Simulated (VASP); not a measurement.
# MnO (I4/mmm) in VASP: single point with r2SCAN

Aim: the single point of MnO with r2SCAN.

All numbers are computed with VASP 6.6.1; they aren't measurements. Logs are shortened: lines on timing, memory, paths and dates and some standing lists are left out, and cuts for length are marked.

**1. The cell of the first run**

Symmetry: I4/mmm, No. 139, tetragonal system. The conventional cell has a = 3.142 Å, b = 3.142 Å, c = 4.402 Å, α = 90.00°, β = 90.00°, γ = 90.00°. Within 2.9 Å of Mn (site symmetry 4/mmm) lie 6 O at 2.20 to 2.22 Å. Within 2.9 Å of O (site symmetry 4/mmm) lie 6 Mn at 2.20 to 2.22 Å.

**2. Single point, r2SCAN, collinear spin, antiferromagnetic start**

POSCAR

```
MnO
1.0
    2.2219083049      2.2219083049      0.0000000000
   -2.2219083049      2.2219083049      0.0000000000
    0.0000000000      0.0000000000      4.4024887737
Mn O
2 2
Direct
    0.0000000000      0.0000000000      0.0000000000
    0.5000000000      0.5000000000      0.5000000000
    0.0000000000      0.0000000000      0.5000000000
    0.5000000000      0.5000000000      0.0000000000
```

INCAR.step1

```
SYSTEM = MnO
PREC = Accurate
ENCUT = 660
ISMEAR = -1
SIGMA = 0.0494
LREAL = .False.
LASPH = .True.
NELM = 200
ISPIN = 2
MAGMOM = 5 -5 0 0
LMAXMIX = 4
NBANDS = 31
GGA = PE
ALGO = Normal
EDIFF = 1E-5
LWAVE = .True.
LCHARG = .False.
GGA_COMPAT = .False.
```

INCAR.step2

```
SYSTEM = MnO
PREC = Accurate
ENCUT = 660
EDIFF = 1E-6
ISMEAR = -1
SIGMA = 0.0494
LREAL = .False.
LASPH = .True.
NELM = 200
ALGO = Normal
ISIF = 2
LWAVE = .False.
LCHARG = .True.
ISPIN = 2
MAGMOM = 5 -5 0 0
LORBIT = 11
LMAXMIX = 4
METAGGA = R2SCAN
LMIXTAU = .True.
LELF = .True.
LVHAR = .True.
NBANDS = 31
ISTART = 1
GGA_COMPAT = .False.
```

KPOINTS

```
Automatic mesh
0
Gamma
  7 7 5
  0 0 0
```

Potentials or basis: VASP PAW PBE potentials, release 64 (Mn_pv, O).

The run is started by

```console
cat potpaw_PBE.64/Mn_pv/POTCAR potpaw_PBE.64/O/POTCAR > POTCAR
cp INCAR.step1 INCAR
mpirun -np 1 vasp_std > vasp.out
cp INCAR.step2 INCAR
mpirun -np 1 vasp_std > vasp.out
```

OUTCAR:

```text
SYSTEM = MnO
   PREC = Accurate
   ENCUT = 660
   EDIFF = 1E-6
   ISMEAR = -1
   LREAL = .False.
   LASPH = .True.
   NELM = 200
   ISIF = 2
   ISPIN = 2
   LORBIT = 11
   METAGGA = R2SCAN
   ISTART = 1

 ion  position               nearest neighbor table
   1  0.000  0.000  0.000-   3 2.20   3 2.20   4 2.22   4 2.22   4 2.22   4 2.22   2 3.13   2 3.13
                             2 3.13   2 3.13   2 3.13   2 3.13   2 3.13   2 3.13
   2  0.500  0.500  0.500-   4 2.20   4 2.20   3 2.22   3 2.22   3 2.22   3 2.22   1 3.13   1 3.13
                             1 3.13   1 3.13   1 3.13   1 3.13   1 3.13   1 3.13
   3  0.000  0.000  0.500-   1 2.20   1 2.20   2 2.22   2 2.22   2 2.22   2 2.22
   4  0.500  0.500  0.000-   2 2.20   2 2.20   1 2.22   1 2.22   1 2.22   1 2.22

  LATTYP: Found a simple tetragonal cell.
 ALAT       =     3.1422528591
 C/A-ratio  =     1.4010612675

  Lattice vectors:

 A1 = (   2.2219083049,   2.2219083049,   0.0000000000)
 A2 = (  -2.2219083049,   2.2219083049,   0.0000000000)
 A3 = (   0.0000000000,   0.0000000000,   4.4024887737)

Analysis of symmetry for initial positions (statically):
=====================================================================
 Subroutine PRICEL returns following result:

  LATTYP: Found a body centered tetragonal cell.
 ALAT       =     3.1422528591
 C/A-ratio  =     1.4010612675
[... 12 lines left out ...]
 Subroutine GETGRP returns: Found 16 space group operations
 (whereof 16 operations were pure point group operations)
 out of a pool of 16 trial point group operations.

The static configuration has the point symmetry D_4h.

Analysis of symmetry for dynamics (positions and initial velocities):
=====================================================================
 Subroutine PRICEL returns following result:

  LATTYP: Found a body centered tetragonal cell.
 ALAT       =     3.1422528591
 C/A-ratio  =     1.4010612675
[... 12 lines left out ...]
 Subroutine GETGRP returns: Found 16 space group operations
 (whereof 16 operations were pure point group operations)
 out of a pool of 16 trial point group operations.

The dynamic configuration has the point symmetry D_4h.

Analysis of structural, dynamic, and magnetic symmetry:
=====================================================================
 Subroutine PRICEL returns following result:

  LATTYP: Found a body centered tetragonal cell.
 ALAT       =     3.1422528591
 C/A-ratio  =     1.4010612675
[... 12 lines left out ...]
 Subroutine GETGRP returns: Found 16 space group operations
 (whereof 16 operations were pure point group operations)
 out of a pool of 16 trial point group operations.

The overall configuration has the point symmetry D_4h.

 Subroutine INISYM returns: Found 16 space group operations
 (whereof 16 operations are pure point group operations),
 and found     2 'primitive' translations

----------------------------------------------------------------------------------------

                                     Primitive cell

  volume of cell :      21.7345

  direct lattice vectors                    reciprocal lattice vectors
     0.000000000 -2.221908305 -2.201244387     0.225031789 -0.225031789 -0.227144248
     0.000000000  2.221908305 -2.201244387     0.225031789  0.225031789 -0.227144248
     2.221908305  0.000000000  2.201244387     0.450063577  0.000000000  0.000000000

  length of vectors
     3.127675393  3.127675393  3.127675393     0.390989924  0.390989924  0.450063577

  position of ions in fractional coordinates (direct lattice)
     0.000000000  0.000000000  0.000000000
     0.500000000  0.500000000  0.000000000

  ion indices of the primitive-cell ions
   primitive index   ion index
                 1           1
                 2           3

----------------------------------------------------------------------------------------

 KPOINTS: Automatic mesh

Automatic generation of k-mesh.
 Grid dimensions read from file:
 generate k-points for:    7    7    5

 Generating k-lattice:

  Cartesian coordinates                     Fractional coordinates (reciprocal lattice)
     0.032147398  0.032147398  0.000000000     0.142857143  0.000000000  0.000000000
    -0.032147398  0.032147398  0.000000000     0.000000000  0.142857143  0.000000000
     0.000000000  0.000000000  0.045428850     0.000000000  0.000000000  0.200000000

  Length of vectors
     0.045463287  0.045463287  0.045428850

  Shift w.r.t. Gamma in fractional coordinates (k-lattice)
     0.000000000  0.000000000  0.000000000

 Subroutine IBZKPT returns following result:
 ===========================================

 Found     30 irreducible k-points:

 Following reciprocal coordinates:
            Coordinates               Weight
  0.000000  0.000000  0.000000      1.000000
  0.142857  0.000000  0.000000      4.000000
  0.285714  0.000000  0.000000      4.000000
  0.428571  0.000000  0.000000      4.000000
  0.142857  0.142857  0.000000      4.000000
  0.285714  0.142857  0.000000      8.000000
[... 16 lines left out ...]
  0.285714  0.000000  0.400000      8.000000
  0.428571  0.000000  0.400000      8.000000
 [... further k-points ...]
   k-points           NKPTS =     30   k-points in BZ     NKDIM =     30   number of bands    NBANDS=     31
   number of dos      NEDOS =    301   number of ions     NIONS =      4
   total plane-waves  NPLWV =  31360
   dimension x,y,z NGX =    28 NGY =   28 NGZ =   40
   dimension x,y,z NGXF=    56 NGYF=   56 NGZF=   80
   ions per type =               2   2
   NGX,Y,Z   is equivalent  to a cutoff of  14.81, 14.81, 15.10 a.u.
   NGXF,Y,Z  is equivalent  to a cutoff of  29.63, 29.63, 30.21 a.u.
 SYSTEM =  MnO
   PREC   = accura    normal or accurate (medium, high low for compatibility)
   ISTART =      1    job   : 0-new  1-cont  2-samecut
   ICHARG =      0    charge: 1-file 2-atom 10-const
   ISPIN  =      2    spin polarized calculation?
   LNONCOLLINEAR =      F non collinear calculations
   LSORBIT =      F    spin-orbit coupling
   LASPH  =      T    aspherical Exc in radial PAW
   ENCUT  =  660.0 eV  48.51 Ry    6.96 a.u.   6.58  6.58  9.22*2*pi/ulx,y,z
   NELM   =    200;   NELMIN=  2; NELMDL=  0     # of ELM steps
   EDIFF  = 0.1E-05   stopping-criterion for ELM
   LREAL  =      F    real-space projection
   EDIFFG = 0.1E-04   stopping-criterion for IOM
   NSW    =      0    number of steps for IOM
   IBRION =     -1    ionic relax: 0-MD 1-quasi-New 2-CG
   NFREE  =      0    steps in history (QN), initial steepest desc. (CG)
   ISIF   =      2    stress and relaxation
   ISYM   =      2    0-nonsym 1-usesym 2-fastsym
   POTIM  = 0.5000    time-step for ionic-motion
   TEBEG  =    0.0;   TEEND  =   0.0 temperature during run
   PSTRESS=    0.0 pullay stress
   NELECT =      38.0000    total number of electrons
   NUPDOWN=      -1.0000    fix difference up-down
   EMIN   =  10.00;   EMAX   =-10.00  energy-range for DOS
   EFERMI =   0.00;   METHOD = LEGACY
   ISMEAR =    -1;   SIGMA  =   0.05  broadening in eV -4-tet -1-fermi 0-gaus
   EFERMI_NEDOS =   21; number of points for ismear=-14 and -15
   IALGO  =     38    algorithm
   IMIX   =      4    mixing-type and parameters
     AMIX     =   0.40;   BMIX     =  1.00
     AMIX_MAG =   1.60;   BMIX_MAG =  1.00
  volume/ion in A,a.u.               =      10.87        73.34
  Fermi-wavevector in a.u.,A,eV,Ry     =   1.565342  2.958067 33.338288  2.450295
  Thomas-Fermi vector in A             =   2.667832
   LORBIT       =     11    0 simple, 1 ext, 2 COOP (PROOUT), +10 PAW based schemes
   METAGGA = R2SCAN    functional components
   LHFCALC =     F    Hartree Fock is set to
   AEXX    =    0.0000 exact exchange contribution
   IVDW    =     0    specifies the selected vdW correction
   LEPSILON=     F    determine dielectric tensor
   LRPA    =     F    only Hartree local field effects (RPA)
 spin polarized calculation
  energy-cutoff  :      660.00
  volume of cell :       43.47
 maximum number of plane-waves:      1697
 NGX is ok and might be reduce to    28

 number of electron      38.0000016 magnetization      -0.0000000

 number of electron      38.0000016 magnetization       0.0000000

 Free energy of the ion-electron system (eV)
  ---------------------------------------------------
  ext. energy  EPLUGINS =         0.00000000
  ---------------------------------------------------
  free energy    TOTEN  =       -49.09871939 eV

  energy without entropy =      -49.09870181  energy(sigma->0) =      -49.09871060

 E-fermi :   7.8122     XC(G=0): -12.6128

 val. band max:        7.3366050178   @ k =   0.4286   0.0000   0.4000
 cond. band min:       8.1125434160   @ k =   0.0000   0.0000   0.0000
 fundamental gap:      0.7759383982
 Fermi energy:         7.8121897367

 spin component 1

 k-point     1 :       0.0000    0.0000    0.0000
  band No.  band energies     occupation
      1     -45.2436      1.00000
      2     -45.2325      1.00000
      3     -45.2325      1.00000
      4     -38.9221      1.00000
      5     -38.8918      1.00000
      6     -38.8918      1.00000
[... 805 lines left out ...]
     30      20.5018      0.00000
     31      21.3991      0.00000

 [... further k-points ...]

 spin component 2

 k-point     1 :       0.0000    0.0000    0.0000
  band No.  band energies     occupation
      1     -45.2436      1.00000
      2     -45.2325      1.00000
      3     -45.2325      1.00000
      4     -38.9221      1.00000
      5     -38.8918      1.00000
      6     -38.8918      1.00000
[... 805 lines left out ...]
     30      20.5018      0.00000
     31      21.3991      0.00000

 [... further k-points ...]

------------------------ aborting loop because EDIFF is reached ----------------------------------------

  FORCE on cell =-STRESS in cart. coord.  units (eV):
  Direction    XX          YY          ZZ          XY          YZ          ZX
  --------------------------------------------------------------------------------------
  -------------------------------------------------------------------------------------
  Total       -0.0545806     -0.0545806     -0.0477487      0.0000000      0.0000000     -0.0000000
  in kB       -2.0117244     -2.0117244     -1.7599143      0.0000000      0.0000000     -0.0000000
  external PRESSURE =      -1.9277877 kB  Pullay stress =       0.0000000 kB

 VOLUME and BASIS-vectors are now :
 -----------------------------------------------------------------------------
  energy-cutoff  :      660.00
  volume of cell :       43.47
      direct lattice vectors                 reciprocal lattice vectors
     2.221908305  2.221908305  0.000000000     0.225031789  0.225031789  0.000000000
    -2.221908305  2.221908305  0.000000000    -0.225031789  0.225031789  0.000000000
     0.000000000  0.000000000  4.402488774     0.000000000  0.000000000  0.227144248

 POSITION                                       TOTAL-FORCE (eV/Angst)
 -----------------------------------------------------------------------------------
      0.00000      0.00000      0.00000         0.000000     -0.000000      0.000000
      0.00000      2.22191      2.20124        -0.000000      0.000000     -0.000000
      0.00000      0.00000      2.20124         0.000000     -0.000000      0.000000
      0.00000      2.22191      0.00000        -0.000000     -0.000000      0.000000
 -----------------------------------------------------------------------------------
    total drift:                               -0.000000      0.000000      0.000000

  FREE ENERGIE OF THE ION-ELECTRON SYSTEM (eV)
  ---------------------------------------------------
  free  energy   TOTEN  =       -49.0987193922 eV

  energy  without entropy=      -49.0987018097  energy(sigma->0) =      -49.09871060

 total charge

# of ion       s       p       d       tot
------------------------------------------
    1        0.211   6.177   4.954  11.342
    2        0.211   6.177   4.954  11.342
    3        1.555   3.478   0.000   5.033
    4        1.555   3.478   0.000   5.033
--------------------------------------------------
tot          3.533  19.311   9.908  32.752

 magnetization (x)

# of ion       s       p       d       tot
------------------------------------------
    1        0.030   0.031   4.460   4.521
    2       -0.030  -0.031  -4.460  -4.521
    3       -0.011  -0.071   0.000  -0.082
    4        0.011   0.071   0.000   0.082
--------------------------------------------------
tot          0.000   0.000   0.000   0.000
```

Run time: 8.2 min. Hardware: 1 thread of Oxide Virtual Turin-like, shared host; peak memory 0.23 GiB.

Results:

```
Free energy                                           : -49.0987 eV
Pressure                                              : -0.2 GPa
Band gap on the k mesh                                : 0.78 eV
Net moment                                            : 0.00 μB per cell
Site moments                                          : Mn +4.52, -4.52; O -0.08, +0.08 μB
Valence electrons inside the program's atomic spheres : Mn 11.34; O 5.03
```

Caveat: the PAW data sets were made with another functional, which shifts forces and pressure a little. A k mesh can miss the band edges.
